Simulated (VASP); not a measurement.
# H22CO12 in VASP: further runs

Runs on H22CO12. Level: r2SCAN. Tasks: single point.

Everything below comes from runs of VASP 6.6.1. Logs are shortened: lines on timing, memory, paths and dates and some standing lists are left out, and cuts for length are marked.

### Step 1. The cell of the first run

The cell holds a disordered packing, 35 atoms: a = 7.133 Å, b = 7.133 Å, c = 7.133 Å, α = 90.00°, β = 90.00°, γ = 90.00°.

### Step 2. Single point, r2SCAN

Contents of POSCAR:

```
H22CO12
1.0
    7.1334920000      0.0000000000      0.0000000000
    0.0000000000      7.1334920000      0.0000000000
    0.0000000000      0.0000000000      7.1334920000
O H C
12 22 1
Direct
    0.0731198689      0.8781954196      0.9548058651
    0.8132202293      0.6372334896      0.6432193377
    0.4140889203      0.8539015674      0.1470668223
    0.2035468744      0.5891925021      0.6045426279
    0.6037575987      0.2469758149      0.7082225648
    0.8281638222      0.2911477296      0.0870961936
    0.5363572287      0.1904957628      0.2897038365
    0.7795761178      0.6639805582      0.1208244153
    0.1229972642      0.0892830608      0.4201728971
    0.4376538167      0.9146712438      0.5953605892
    0.3416138968      0.3273291678      1.0090149397
    0.1888556124      0.5126241117      1.2125758324
    0.0618911467      0.9506283879      0.8454625028
    0.2039674258      0.8960828722      0.9932582808
    0.7281987560      0.7197596913      0.5747675893
    0.7633288157      0.5118811376      0.6236216428
    0.4274484362      0.9701559909      0.2233969001
    0.3462539805      0.7486655904      0.2291724726
    0.2140466408      0.5206846801      0.4812369594
    0.0762459676      0.6150003392      0.6100658696
    0.5035121649      0.3312823509      0.7948561518
    0.5603847316      0.1124274058      0.7087132081
    0.7859825174      0.4383126805      0.0597042795
    0.7821975549      0.2516579538     -0.0361393831
    0.5582959930      0.2402610110      0.4154487031
    0.6601114854      0.2126448029      0.2187287797
    0.8616957866      0.7515954318      0.0485736859
    0.6473968149      0.7168438683      0.1289130204
    0.1285485426      0.2043178853      0.3515949832
    0.0452933851      0.0203687058      0.3130864940
    0.3773747836      0.7810340293      0.6351167142
    0.3304692849      0.9615206690      0.5125540198
    0.4149440414      0.2825965179      1.1091762632
    0.1698466894      0.5396655663      0.9286756052
    0.2278968001      0.4729240602      1.0491355426
```

Contents of INCAR.step1:

```
SYSTEM = H22CO12
PREC = Accurate ; ENCUT = 580
ISMEAR = -1 ; SIGMA = 0.02
LREAL = Auto ; LASPH = .TRUE.
NELM = 120 ; NBANDS = 72
GGA = PE ; ALGO = Normal
EDIFF = 1E-5 ; LWAVE = .TRUE.
LCHARG = .FALSE. ; GGA_COMPAT = .FALSE.
```

Contents of INCAR.step2:

```
SYSTEM = H22CO12
PREC = Accurate ; ENCUT = 580
EDIFF = 1E-6 ; ISMEAR = -1
SIGMA = 0.02 ; LREAL = Auto
LASPH = .TRUE. ; NELM = 120
ALGO = Normal ; ISIF = 2
LWAVE = .FALSE. ; LCHARG = .FALSE.
METAGGA = R2SCAN ; LMIXTAU = .TRUE.
NBANDS = 72 ; ISTART = 1
GGA_COMPAT = .FALSE.
```

Contents of KPOINTS:

```
Automatic mesh
0
G
  1 1 1
  0 0 0
```

Potentials or basis: VASP PAW PBE potentials, release 64 (O, H, C).

Run with:

```
$ cat potpaw_PBE.64/O/POTCAR potpaw_PBE.64/H/POTCAR potpaw_PBE.64/C/POTCAR > POTCAR
$ cp INCAR.step1 INCAR
$ mpirun -np 1 vasp_gam > vasp.out
$ cp INCAR.step2 INCAR
$ mpirun -np 1 vasp_gam > vasp.out
```

OUTCAR:

```text
SYSTEM = H22CO12
   PREC = Accurate
   ENCUT = 580
   EDIFF = 1E-6
   ISMEAR = -1
   LREAL = Auto
   LASPH = .TRUE.
   NELM = 120
   ISIF = 2
   METAGGA = R2SCAN
   ISTART = 1

 ion  position               nearest neighbor table
   1  0.073  0.878  0.955-  13 0.94  14 0.98
   2  0.813  0.637  0.643-  16 0.97  15 0.98
   3  0.414  0.854  0.147-  17 1.00  18 1.07
   4  0.204  0.589  0.605-  20 0.93  19 1.01
   5  0.604  0.247  0.708-  22 1.01  21 1.12
   6  0.828  0.291  0.087-  24 0.98  23 1.11
   7  0.536  0.190  0.290-  25 0.98  26 1.03
   8  0.780  0.664  0.121-  27 1.00  28 1.02
   9  0.123  0.089  0.420-  29 0.96  30 1.06
  10  0.438  0.915  0.595-  32 1.02  31 1.08
  11  0.342  0.327  0.009-  33 0.94  35 1.35
  12  0.189  0.513  0.213-  35 1.23
  13  0.062  0.951  0.845-   1 0.94
  14  0.204  0.896  0.993-   1 0.98
  15  0.728  0.720  0.575-   2 0.98
  16  0.763  0.512  0.624-   2 0.97
  17  0.427  0.970  0.223-   3 1.00
[... 15 lines left out ...]
  33  0.415  0.283  0.109-  11 0.94
  34  0.170  0.540  0.929-  35 1.07
  35  0.228  0.473  0.049-  34 1.07  12 1.23  11 1.35

  LATTYP: Found a simple cubic cell.
 ALAT       =     7.1334920000

  Lattice vectors:

 A1 = (   7.1334920000,   0.0000000000,   0.0000000000)
 A2 = (   0.0000000000,   7.1334920000,   0.0000000000)
 A3 = (   0.0000000000,   0.0000000000,   7.1334920000)

Analysis of symmetry for initial positions (statically):
=====================================================================
 Subroutine PRICEL returns:
 Original cell was already a primitive cell.

 Routine SETGRP: Setting up the symmetry group for a
 simple cubic supercell.

 Subroutine GETGRP returns: Found  1 space group operations
 (whereof  1 operations were pure point group operations)
 out of a pool of 48 trial point group operations.

The static configuration has the point symmetry C_1 .

Analysis of symmetry for dynamics (positions and initial velocities):
=====================================================================
 Subroutine PRICEL returns:
 Original cell was already a primitive cell.

 Routine SETGRP: Setting up the symmetry group for a
 simple cubic supercell.

 Subroutine GETGRP returns: Found  1 space group operations
 (whereof  1 operations were pure point group operations)
 out of a pool of 48 trial point group operations.

The dynamic configuration has the point symmetry C_1 .

 Subroutine INISYM returns: Found  1 space group operations
 (whereof  1 operations are pure point group operations),
 and found     1 'primitive' translations

----------------------------------------------------------------------------------------

                                     Primitive cell

  volume of cell :     362.9999

  direct lattice vectors                    reciprocal lattice vectors
     7.133492000  0.000000000  0.000000000     0.140183798  0.000000000  0.000000000
     0.000000000  7.133492000  0.000000000     0.000000000  0.140183798  0.000000000
     0.000000000  0.000000000  7.133492000     0.000000000  0.000000000  0.140183798

  length of vectors
     7.133492000  7.133492000  7.133492000     0.140183798  0.140183798  0.140183798

  position of ions in fractional coordinates (direct lattice)
     0.073119869  0.878195420  0.954805865
     0.813220229  0.637233490  0.643219338
     0.414088920  0.853901567  0.147066822
     0.203546874  0.589192502  0.604542628
     0.603757599  0.246975815  0.708222565
     0.828163822  0.291147730  0.087096194
[... 27 lines left out ...]
     0.169846689  0.539665566  0.928675605
     0.227896800  0.472924060  0.049135543

  ion indices of the primitive-cell ions
   primitive index   ion index
                 1           1
                 2           2
                 3           3
                 4           4
                 5           5
                 6           6
[... 27 lines left out ...]
                34          34
                35          35

----------------------------------------------------------------------------------------

 KPOINTS: Automatic mesh

Automatic generation of k-mesh.
 Grid dimensions read from file:
 generate k-points for:    1    1    1

 Generating k-lattice:

  Cartesian coordinates                     Fractional coordinates (reciprocal lattice)
     0.140183798  0.000000000  0.000000000     1.000000000  0.000000000  0.000000000
     0.000000000  0.140183798  0.000000000     0.000000000  1.000000000  0.000000000
     0.000000000  0.000000000  0.140183798     0.000000000  0.000000000  1.000000000

  Length of vectors
     0.140183798  0.140183798  0.140183798

  Shift w.r.t. Gamma in fractional coordinates (k-lattice)
     0.000000000  0.000000000  0.000000000

 Subroutine IBZKPT returns following result:
 ===========================================

 Found      1 irreducible k-points:

 Following reciprocal coordinates:
            Coordinates               Weight
  0.000000  0.000000  0.000000      1.000000
   k-points           NKPTS =      1   k-points in BZ     NKDIM =      1   number of bands    NBANDS=     72
   number of dos      NEDOS =    301   number of ions     NIONS =     35
   total plane-waves  NPLWV = 175616
   dimension x,y,z NGX =    56 NGY =   56 NGZ =   56
   dimension x,y,z NGXF=   112 NGYF=  112 NGZF=  112
   ions per type =              12  22   1
   NGX,Y,Z   is equivalent  to a cutoff of  13.05, 13.05, 13.05 a.u.
   NGXF,Y,Z  is equivalent  to a cutoff of  26.10, 26.10, 26.10 a.u.
 SYSTEM =  H22CO12
   PREC   = accura    normal or accurate (medium, high low for compatibility)
   ISTART =      1    job   : 0-new  1-cont  2-samecut
   ICHARG =      0    charge: 1-file 2-atom 10-const
   ISPIN  =      1    spin polarized calculation?
   LNONCOLLINEAR =      F non collinear calculations
   LSORBIT =      F    spin-orbit coupling
   LASPH  =      T    aspherical Exc in radial PAW
   ENCUT  =  580.0 eV  42.63 Ry    6.53 a.u.  14.01 14.01 14.01*2*pi/ulx,y,z
   NELM   =    120;   NELMIN=  2; NELMDL=  0     # of ELM steps
   EDIFF  = 0.1E-05   stopping-criterion for ELM
   LREAL  =      T    real-space projection
   EDIFFG = 0.1E-04   stopping-criterion for IOM
   NSW    =      0    number of steps for IOM
   IBRION =     -1    ionic relax: 0-MD 1-quasi-New 2-CG
   NFREE  =      0    steps in history (QN), initial steepest desc. (CG)
   ISIF   =      2    stress and relaxation
   ISYM   =      2    0-nonsym 1-usesym 2-fastsym
   POTIM  = 0.5000    time-step for ionic-motion
   TEBEG  =    0.0;   TEEND  =   0.0 temperature during run
   PSTRESS=    0.0 pullay stress
   NELECT =      98.0000    total number of electrons
   NUPDOWN=      -1.0000    fix difference up-down
   EMIN   =  10.00;   EMAX   =-10.00  energy-range for DOS
   EFERMI =   0.00;   METHOD = LEGACY
   ISMEAR =    -1;   SIGMA  =   0.02  broadening in eV -4-tet -1-fermi 0-gaus
   EFERMI_NEDOS =   21; number of points for ismear=-14 and -15
   IALGO  =     38    algorithm
   IMIX   =      4    mixing-type and parameters
     AMIX     =   0.40;   BMIX     =  1.00
     AMIX_MAG =   1.60;   BMIX_MAG =  1.00
  volume/ion in A,a.u.               =      10.37        69.99
  Fermi-wavevector in a.u.,A,eV,Ry     =   1.058071  1.999464 15.231907  1.119514
  Thomas-Fermi vector in A             =   2.193367
   LORBIT       =      0    0 simple, 1 ext, 2 COOP (PROOUT), +10 PAW based schemes
   METAGGA = R2SCAN    functional components
   LHFCALC =     F    Hartree Fock is set to
   AEXX    =    0.0000 exact exchange contribution
   IVDW    =     0    specifies the selected vdW correction
   LEPSILON=     F    determine dielectric tensor
   LRPA    =     F    only Hartree local field effects (RPA)
 non-spin polarized calculation
  energy-cutoff  :      580.00
  volume of cell :      363.00
 maximum number of plane-waves:      5757
   NGX = 29   NGY = 29   NGZ = 29

 number of electron      97.9999995 magnetization

 Free energy of the ion-electron system (eV)
  ---------------------------------------------------
  ext. energy  EPLUGINS =         0.00000000
  ---------------------------------------------------
  free energy    TOTEN  =      -189.09831184 eV

  energy without entropy =     -189.09831184  energy(sigma->0) =     -189.09831184

 E-fermi :  -3.4054     XC(G=0):  -7.1934

 val. band max:       -3.9505284721   @ k =   0.0000   0.0000   0.0000
 cond. band min:       1.2049786789   @ k =   0.0000   0.0000   0.0000
 fundamental gap:      5.1555071510
 Fermi energy:        -3.4053653621

 k-point     1 :       0.0000    0.0000    0.0000
  band No.  band energies     occupation
      1     -26.5873      2.00000
      2     -24.2723      2.00000
      3     -23.6882      2.00000
      4     -23.5672      2.00000
      5     -23.5420      2.00000
      6     -23.4584      2.00000
[... 53 lines left out ...]
     60       6.0373      0.00000
     61       6.3268      0.00000
 [bands above 61 left out]

------------------------ aborting loop because EDIFF is reached ----------------------------------------

  FORCE on cell =-STRESS in cart. coord.  units (eV):
  Direction    XX          YY          ZZ          XY          YZ          ZX
  --------------------------------------------------------------------------------------
  -------------------------------------------------------------------------------------
  Total       -7.8445711    -13.5534842     -6.8197056     -1.2560846     -1.1240450      1.5033875
  in kB      -34.6236822    -59.8211833    -30.1002201     -5.5439964     -4.9612116      6.6355204
  external PRESSURE =     -41.5150285 kB  Pullay stress =       0.0000000 kB

 VOLUME and BASIS-vectors are now :
 -----------------------------------------------------------------------------
  energy-cutoff  :      580.00
  volume of cell :      363.00
      direct lattice vectors                 reciprocal lattice vectors
     7.133492000  0.000000000  0.000000000     0.140183798  0.000000000  0.000000000
     0.000000000  7.133492000  0.000000000     0.000000000  0.140183798  0.000000000
     0.000000000  0.000000000  7.133492000     0.000000000  0.000000000  0.140183798

 POSITION                                       TOTAL-FORCE (eV/Angst)
 -----------------------------------------------------------------------------------
      0.52160      6.26460      6.81110         0.373159     -0.503752      1.065752
      5.80110      4.54570      4.58840        -0.365000     -0.034091     -0.294630
      2.95390      6.09130      1.04910        -1.468079     -2.081999      1.757314
      1.45200      4.20300      4.31250         2.851309     -1.555268     -1.530379
      4.30690      1.76180      5.05210        -2.291613      1.716418      2.164769
      5.90770      2.07690      0.62130        -1.506532      2.815018     -1.691480
[... 27 lines left out ...]
      1.21160      3.84970      6.62470        -0.259054      0.462209     -0.898414
      1.62570      3.37360      0.35051         0.476727     -1.785813      2.183151
 -----------------------------------------------------------------------------------
    total drift:                               -0.000160     -0.005012     -0.004542

  FREE ENERGIE OF THE ION-ELECTRON SYSTEM (eV)
  ---------------------------------------------------
  free  energy   TOTEN  =      -189.0983118434 eV

  energy  without entropy=     -189.0983118434  energy(sigma->0) =     -189.09831184
```

Run time: 3.6 min. Hardware: 1 thread of Intel Xeon 8481C, shared host; peak memory 0.45 GiB.

What came out:

- Free energy: -189.0983 eV
- Pressure: -4.2 GPa
- Largest force: 4.451 eV/Å
- Band gap on the k mesh: 5.16 eV

Forces on the atoms (eV/Å):
```
O    0.373 -0.504  1.066
O   -0.365 -0.034 -0.295
O   -1.468 -2.082  1.757
O    2.851 -1.555 -1.530
O   -2.292  1.716  2.165
O   -1.507  2.815 -1.691
O    0.933  0.297 -0.494
O   -1.203  0.692 -0.390
O   -2.108 -2.118 -2.839
O   -2.544 -2.701 -0.031
O   -1.605  1.811 -3.197
O    0.319  0.392 -0.657
H   -0.322  0.757 -1.297
H   -0.133 -0.261  0.277
H    0.278 -0.172  0.210
H    0.047  0.111  0.100
H    0.221 -0.751 -0.065
H    1.383  2.690 -1.665
H    0.082  0.855  1.298
H   -2.803  0.777  0.336
H    2.407 -2.915 -2.351
H   -0.210  1.193 -0.060
H    1.359 -1.913  1.686
H    0.329 -0.763  0.028
H   -0.205 -0.253 -0.018
H   -0.585  0.030  0.475
H   -0.717 -0.656  0.527
H    1.749 -0.116 -0.345
H    0.430  1.146  0.089
H    1.602  0.898  2.603
H    1.120  2.865 -0.876
H    1.347 -0.171  1.130
H    1.020 -0.758  2.770
H   -0.259  0.462 -0.898
C    0.477 -1.786  2.183
```

Levels at points of the mesh, in eV from the valence-band top:
```
           k point  band 46  band 47  band 48  band 49  band 50  band 51  band 52  band 53
(0.00, 0.00, 0.00)    -0.33    -0.31    -0.08     0.00     5.16     5.26     7.76     8.21
```

Caveat: the k points lie up to 0.88 Å⁻¹ apart; the PAW data sets were made with another functional, which shifts forces and pressure a little.

### Step 3. Single point, r2SCAN

Contents of POSCAR:

```
H22CO12
1.0
    7.1334920000      0.0000000000      0.0000000000
    0.0000000000      7.1334920000      0.0000000000
    0.0000000000      0.0000000000      7.1334920000
O H C
12 22 1
Direct
    0.0608537866      0.8790365224      0.9620113123
    0.8091969543      0.6727560639      0.6310093290
    0.3865708408      0.8741020527      0.1483985683
    0.1815380181      0.5940849166      0.5972811072
    0.5796740222      0.2208315366      0.7341145122
    0.8089306051      0.2727556153      0.0765403536
    0.5553381149      0.1910424796      0.2814329924
    0.7945477474      0.6682561640      0.1287167631
    0.1152310818      0.0914559097      0.3995098053
    0.4567328316      0.8990828054      0.5784544232
    0.3624872643      0.3288291345      1.0001413053
    0.2164998573      0.5174464344      1.2249260250
    0.0532838615      0.8564388942      0.8227947827
    0.2030562311      0.9060919953      1.0038421575
    0.7127925566      0.7688800941      0.6355512840
    0.7296847042      0.5729031448      0.6357475413
    0.3943930967      0.9159469163      0.2858487821
    0.3380952835      0.7597541288      0.1559404567
    0.2379760151      0.5687957595      0.4675129656
    0.0548258833      0.6084397375      0.5673939215
    0.4797510111      0.2966849896      0.7351939275
    0.5118811376      0.0951847987      0.6816156800
    0.8475792781      0.4108927297      0.1465901973
    0.7133112366      0.2964186404     -0.0150557399
    0.5377170115      0.2937411299      0.3746271812
    0.6888912191      0.2460365835      0.2201586544
    0.8479998295      0.7058534586      0.0228920142
    0.6661113519      0.7165494824      0.1183011069
    0.1260953261      0.2240417456      0.3902576746
    0.0527231263      0.0607136028      0.2746340782
    0.4573356219      0.8449578411      0.7013255219
    0.3181891842      0.9077742009      0.5747115158
    0.4120001817      0.2524850382      1.1174330889
    0.1289130204      0.4915685053      0.9493527153
    0.2324247367      0.4390276179      1.0724761449
```

Contents of INCAR.step1:

```
SYSTEM = H22CO12
PREC     = Accurate       ! precision mode
ENCUT    = 580            ! plane-wave cutoff, eV
ISMEAR   = -1             ! smearing method
SIGMA    = 0.02           ! smearing width, eV
LREAL    = Auto         
LASPH    = .TRUE.         ! aspherical terms in the spheres
NELM     = 120            ! most SCF steps
NBANDS   = 72             ! bands
GGA      = PE             ! functional
ALGO     = Normal         ! electronic algorithm
EDIFF    = 1E-5           ! SCF threshold, eV
LWAVE    = .TRUE.         ! write WAVECAR
LCHARG   = .FALSE.        ! write CHGCAR
GGA_COMPAT= .FALSE.
```

Contents of INCAR.step2:

```
SYSTEM = H22CO12
PREC     = Accurate       ! precision mode
ENCUT    = 580            ! plane-wave cutoff, eV
EDIFF    = 1E-6           ! SCF threshold, eV
ISMEAR   = -1             ! smearing method
SIGMA    = 0.02           ! smearing width, eV
LREAL    = Auto         
LASPH    = .TRUE.         ! aspherical terms in the spheres
NELM     = 120            ! most SCF steps
ALGO     = Normal         ! electronic algorithm
ISIF     = 2              ! what is computed and relaxed
LWAVE    = .FALSE.        ! write WAVECAR
LCHARG   = .FALSE.        ! write CHGCAR
METAGGA  = R2SCAN         ! meta-GGA
LMIXTAU  = .TRUE.       
NBANDS   = 72             ! bands
ISTART   = 1            
GGA_COMPAT= .FALSE.
```

Contents of KPOINTS:

```
regular mesh
0
G
  1 1 1
  0 0 0
```

Potentials or basis: VASP PAW PBE potentials, release 64 (O, H, C).

Run with:

```
$ cat potpaw_PBE.64/O/POTCAR potpaw_PBE.64/H/POTCAR potpaw_PBE.64/C/POTCAR > POTCAR
$ cp INCAR.step1 INCAR
$ mpirun -np 1 vasp_gam > vasp.out
$ cp INCAR.step2 INCAR
$ mpirun -np 1 vasp_gam > vasp.out
```

It took 4.1 min on 1 thread of Intel Xeon (Emerald Rapids), shared host; peak memory 0.45 GiB.

Results (log left out):

| Property | Result |
| --- | --- |
| Free energy | -186.4362 eV |
| Pressure | -0.4 GPa |
| Largest force | 5.910 eV/Å |
| Band gap on the k mesh | 4.71 eV |

Forces on the atoms (eV/Å):
```
O    2.443  0.254 -1.107
O    0.766  2.824  0.300
O    2.417  4.999  1.699
O    3.031 -0.601 -1.504
O    2.224 -4.979 -1.388
O    2.587  3.501  2.835
O    0.426  2.375  0.848
O   -3.479 -1.853  4.404
O   -0.988 -1.149 -2.045
O   -1.378  0.268  0.542
O   -1.205 -0.515  2.579
O    0.584 -1.161  0.334
H    0.445  0.415  1.770
H   -2.920 -0.466 -0.979
H    0.834  0.585 -0.468
H   -1.563 -3.538  0.115
H    0.106 -0.099 -2.426
H   -2.238 -5.172  0.474
H   -0.783  0.309  1.943
H   -2.078  0.366 -0.150
H   -3.664  3.080  0.420
H    1.973  2.443  0.606
H   -1.337 -2.738 -2.744
H   -0.262  0.295 -0.922
H   -0.259 -1.292 -0.410
H   -1.702 -1.873 -0.086
H    2.984  1.864 -4.371
H    0.500 -0.165  0.436
H    0.189  0.876  0.275
H    0.780  0.105  1.849
H    0.448 -0.752  0.724
H    0.345  0.172 -0.907
H    1.277  0.286 -0.384
H    1.341 -0.906  1.610
C   -1.845  2.239 -3.873
```

Stress tensor (GPa, compression positive):
```
 0.76 -0.23 -3.10
-0.23  1.02 -3.11
-3.10 -3.11 -2.84
```

Levels at points of the mesh, in eV from the valence-band top:
```tsv
k point	band 46	band 47	band 48	band 49	band 50	band 51	band 52	band 53
(0.00, 0.00, 0.00)	-0.54	-0.35	-0.22	0.00	4.71	5.04	7.11	7.40
```

Caveat: the k points lie up to 0.88 Å⁻¹ apart; the atoms stand as in a frame of molecular dynamics; the PAW data sets were made with another functional, which shifts forces and pressure a little.
